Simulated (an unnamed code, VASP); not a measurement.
**Two plane-wave programs on SiNi**

File INCAR:

```
SYSTEM = SiNi
PREC     = Accurate       ! precision mode
ENCUT    = 520            ! plane-wave cutoff, eV
EDIFF    = 1E-6           ! SCF threshold, eV
ISMEAR   = 0              ! smearing method
SIGMA    = 0.15           ! smearing width, eV
LREAL    = Auto         
LASPH    = .True.         ! aspherical terms in the spheres
NELM     = 60             ! most SCF steps
ALGO     = Fast           ! electronic algorithm
ISIF     = 2              ! what is computed and relaxed
LWAVE    = .False.        ! write WAVECAR
LCHARG   = .False.        ! write CHGCAR
GGA      = PS             ! functional
NBANDS   = 70             ! bands
```

KPOINTS

```
Automatic mesh
0
Gamma
  9 9 5
  0 0 0
```

File POSCAR:

```
SiNi
1.0
    0.0000000000     -4.4679769961      0.0000000000
    0.0000000000      0.0000000000     -4.4679769961
    9.4359539923      0.0000000000      0.0000000000
Si Ni
8 8
Direct
    0.1535354713      0.1535354713      0.1640528924
    0.1535354713      0.1535354713      0.6375584859
    0.8464645287      0.6535354713      0.0726999044
    0.8464645287      0.6535354713      0.5462054980
    0.3464645287      0.8464645287      0.8743112827
    0.3464645287      0.8464645287      0.4008056892
    0.6535354713      0.3464645287      0.7829582948
    0.6535354713      0.3464645287      0.3094527012
    0.8510095113      0.8510095113      0.7808062201
    0.8510095113      0.8510095113      0.3073006265
    0.1489904887      0.3510095113      0.8764633574
    0.1489904887      0.3510095113      0.4029577638
    0.6489904887      0.1489904887      0.0705478297
    0.6489904887      0.1489904887      0.5440534233
    0.3510095113      0.6489904887      0.1662049670
    0.3510095113      0.6489904887      0.6397105606
```

Input for the unnamed code:

```yaml
crystal:
  lattice:
    - [0.0, -4.4679769961, 0.0]
    - [0.0, 0.0, -4.4679769961]
    - [9.4359539923, 0.0, 0.0]
  atoms:
    - { symbol: Si, position: [0.1535354713, 0.1535354713, 0.1640528924] }
    - { symbol: Si, position: [0.1535354713, 0.1535354713, 0.6375584859] }
    - { symbol: Si, position: [0.8464645287, 0.6535354713, 0.0726999044] }
    - { symbol: Si, position: [0.8464645287, 0.6535354713, 0.546205498] }
    - { symbol: Si, position: [0.3464645287, 0.8464645287, 0.8743112827] }
    - { symbol: Si, position: [0.3464645287, 0.8464645287, 0.4008056892] }
    - { symbol: Si, position: [0.6535354713, 0.3464645287, 0.7829582948] }
    - { symbol: Si, position: [0.6535354713, 0.3464645287, 0.3094527012] }
    - { symbol: Ni, position: [0.8510095113, 0.8510095113, 0.7808062201] }
    - { symbol: Ni, position: [0.8510095113, 0.8510095113, 0.3073006265] }
    - { symbol: Ni, position: [0.1489904887, 0.3510095113, 0.8764633574] }
    - { symbol: Ni, position: [0.1489904887, 0.3510095113, 0.4029577638] }
    - { symbol: Ni, position: [0.6489904887, 0.1489904887, 0.0705478297] }
    - { symbol: Ni, position: [0.6489904887, 0.1489904887, 0.5440534233] }
    - { symbol: Ni, position: [0.3510095113, 0.6489904887, 0.166204967] }
    - { symbol: Ni, position: [0.3510095113, 0.6489904887, 0.6397105606] }
basis:
  ecutwfc: 420
kpoints:
  mp_grid: { grid: [9, 9, 5] }
hamiltonian:
  xc: pbesol
scf:
  occupations: { method: gaussian, width: 0.15 }
output:
  forces: true
  stress: true
  eigenvalues: true
```

Alike in both runs: task single point; functional PBEsol; k mesh 9 × 9 × 5; occupations gaussian, width 0.15 eV; no spin polarisation.

```csv
,VASP,unnamed code
version,VASP 6.6.1,unnamed code
potentials or method,"VASP PAW PBE potentials, release 64 (Si, Ni)","scalar-relativistic, plane waves, PAW"
plane-wave cutoff (eV),520,420
valence electrons in the cell,112,176
```

The unnamed code gave:

- gap on the k mesh at the Fermi level (eV): none
- pressure (GPa): -5.9
- traceless stress, the component that is largest in VASP (GPa): 0.56
- rms of the force components (eV/Å): 0.342

**Question.** Which values does VASP return?

**Answer.** gap on the k mesh at the Fermi level (eV): none; pressure (GPa): -5.6; traceless stress, the component that is largest in VASP (GPa): 0.61; rms of the force components (eV/Å): 0.345.

VASP's potentials were made for PBE, not for PBEsol. Atom by atom the forces differ by 0.005 eV/Å (rms over components). A gap of «none» marks a metal or a gap that the smearing closes. VASP's potentials hold 112 valence electrons a cell and the unnamed code's 176, so a difference there can come from the potentials and not from the codes.

Time and hardware:

- unnamed code: 42 s of wall time on 2 threads of an AMD EPYC 9R45 (Zen 5), started by `dft run input.yaml --threads 2 --pin off --max-ram 5120MiB --backend cpu --events-out ev --progress --plain --runs-dir out`.

Each time is that of a single run on a host shared with other jobs, which can slow it. A run may also have computed things that aren't shown. The unnamed code was a development build.
